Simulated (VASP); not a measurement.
A run of VASP 6.6.1:

The input INCAR:

```
PREC     = Accurate       # precision mode
ENCUT    = 600            # plane-wave cutoff, eV
EDIFF    = 1E-6           # SCF threshold, eV
ISMEAR   = -1             # smearing method
SIGMA    = 0.044          # smearing width, eV
LREAL    = F              # projectors in reciprocal space
LASPH    = T              # aspherical terms in the spheres
NELM     = 120            # most SCF steps
ALGO     = Normal         # electronic algorithm
ISIF     = 2              # what is computed and relaxed
LWAVE    = F              # write WAVECAR
LCHARG   = T              # write CHGCAR
GGA      = PE             # functional
LELF     = T              # ELF
LVHAR    = T            
NBANDS   = 48             # bands
GGA_COMPAT= F
```

File KPOINTS:

```
regular mesh
0
Gamma
  7 7 7
```

Contents of POSCAR:

```
Hg2PdF6
1.0
    0.0000000000      4.1274940000      4.1274940000
    4.1274940000      0.0000000000      4.1274940000
    4.1274940000      4.1274940000      0.0000000000
F Pd Hg
6 1 2
Direct
    0.7900000000      0.2100000000      0.2100000000
    0.2100000000      0.7900000000      0.2100000000
    0.2100000000      0.7900000000      0.7900000000
    0.7900000000      0.2100000000      0.7900000000
    0.2100000000      0.2100000000      0.7900000000
    0.7900000000      0.7900000000      0.2100000000
    0.0000000000      0.0000000000      0.0000000000
    0.2500000000      0.2500000000      0.2500000000
    0.7500000000      0.7500000000      0.7500000000
```

Potentials or basis: VASP PAW PBE potentials, release 64 (F, Pd, Hg).

Run with:

```bash
$ cat potpaw_PBE.64/F/POTCAR potpaw_PBE.64/Pd/POTCAR potpaw_PBE.64/Hg/POTCAR > POTCAR
$ mpirun -np 1 vasp_std > vasp.out
```

Hardware: 1 thread of Intel Xeon 8481C (shared host).

Task: How long does it take, and how much memory?

Result: Run time: 3.5 min on 1 thread of Intel Xeon 8481C, on a shared host, peak memory 0.41 GiB. Counts: scf iterations 16, k points 20.
